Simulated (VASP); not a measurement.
**WS2: single point with PBE**

WS2:

```xyz
6
Lattice="2.9965 0.0020 0.0000 -1.4964 2.7941 0.0000 0.0000 0.0000 15.0953" Properties=species:S:1:pos:R:3 pbc="T T T"
W     0.0010    1.8770    3.7738
W     1.4992    0.9191   11.3215
S     0.0010    1.8721    9.7238
S     1.4991    0.9241    2.1761
S     0.0010    1.8721   12.9192
S     1.4991    0.9241    5.3716
```

```yaml
Program: VASP 6.6.1
Task: single point
Functional: PBE
Potentials_or_basis: VASP PAW PBE potentials, release 64 (W_sv, S)
Cutoff: 520 eV
k_mesh: 12 × 12 × 2
Occupations: gaussian, width 0.02 eV
Spin: no spin polarisation
Dipole_correction: no
Further_INCAR_settings: ALGO = Normal; EDIFF = 1e-06; NBANDS = 35
```

```yaml
Pressure: 4.7 GPa
Largest_force: 0.004 eV/Å
Band_gap_on_the_k_mesh: 1.64 eV (least direct gap 2.12 eV)
```

Forces on the atoms (eV/Å):
```
W    0.001 -0.003  0.000
W   -0.001  0.003  0.000
S    0.000 -0.001 -0.004
S    0.000  0.001 -0.004
S    0.000 -0.001  0.004
S    0.000  0.001  0.004
```

Stress tensor (GPa, compression positive):
```
14.17 -0.10  0.00
-0.10 -0.11  0.00
 0.00  0.00 -0.03
```

Levels at points of the mesh, in eV from the valence-band top:
| k point | band 24 | band 25 | band 26 | band 27 | band 28 | band 29 |
| --- | --- | --- | --- | --- | --- | --- |
| (0.00, 0.00, 0.00) | -1.10 | -0.63 | -0.23 | 2.64 | 2.65 | 2.78 |
| (0.50, 0.00, 0.00) | -1.37 | -0.92 | -0.91 | 2.88 | 2.89 | 3.52 |
| (0.00, 0.50, 0.00) | -1.34 | -0.55 | -0.54 | 3.11 | 3.11 | 3.36 |
| (0.50, 0.50, 0.00) | -1.39 | -0.91 | -0.91 | 2.90 | 2.91 | 3.51 |
| (0.00, 0.00, 0.50) | -1.10 | -0.40 | -0.40 | 2.65 | 2.65 | 2.78 |
| (0.50, 0.00, 0.50) | -1.38 | -0.92 | -0.92 | 2.89 | 2.89 | 3.57 |
| (0.00, 0.50, 0.50) | -1.35 | -0.55 | -0.55 | 3.11 | 3.11 | 3.38 |
| (0.50, 0.50, 0.50) | -1.39 | -0.91 | -0.91 | 2.90 | 2.90 | 3.57 |

Wall time 7.3 min on 1 thread of Intel(R) Xeon(R) Platinum 8259CL CPU @ 2.50GHz (Skylake/Cascade Lake) (shared host), peak memory 0.61 GiB.

Caveat: the stress differs along the axes, from -0 to 14 GPa; spin-orbit coupling is left out, which moves the levels of the heavy elements; this functional lacks dispersion, which binds layers or chains, so the pressure and a relaxed spacing across them are unreliable. A k mesh can miss the band edges.
